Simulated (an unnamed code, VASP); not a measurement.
Ge in VASP and in the unnamed code

```
CELL_PARAMETERS angstrom
0.00000 2.72269 2.82877
2.93485 0.00000 2.82877
2.93485 2.72269 0.00000
ATOMIC_POSITIONS crystal
Ge 0.50000 0.50000 0.50000
Ge 0.75000 0.75000 0.75000
```

Change from the starting cell: strain +0.0375 x Voigt [1, -1, 0, 0, 0, 0], atoms carried along.

Alike in both runs: task single point; functional PBEsol; k mesh 14 × 14 × 14; occupations gaussian, width 0.15 eV; no spin polarisation.

|  | VASP | unnamed code |
| --- | --- | --- |
| version | VASP 6.6.1 | unnamed code |
| potentials or method | VASP PAW PBE potentials, release 64 (Ge_d) | scalar-relativistic, plane waves, PAW |
| plane-wave cutoff (eV) | 520 | 420 |
| valence electrons in the cell | 28 | 28 |

```tsv
	VASP	unnamed code	unnamed code less VASP
gap on the k mesh at the Fermi level (eV)	none	none	-
pressure (GPa)	0.7	0.8	+0.10
traceless stress, the component that is largest in VASP (GPa)	-2.79	-2.78	+0.009
```

VASP's potentials were made for PBE, not for PBEsol. A gap of «none» marks a metal or a gap that the smearing closes.

Cost of the runs:

- unnamed code: 16 s of wall time on 1 thread of an Intel Xeon at 2.7 GHz, started by `dft run input.yaml --threads 1 --pin off --max-ram 2560MiB --backend cpu --events-out ev --progress --plain --runs-dir out`.

Each time is that of a single run on a shared host, so it is rough. A time includes anything else that the run computed. The unnamed code was a development build.
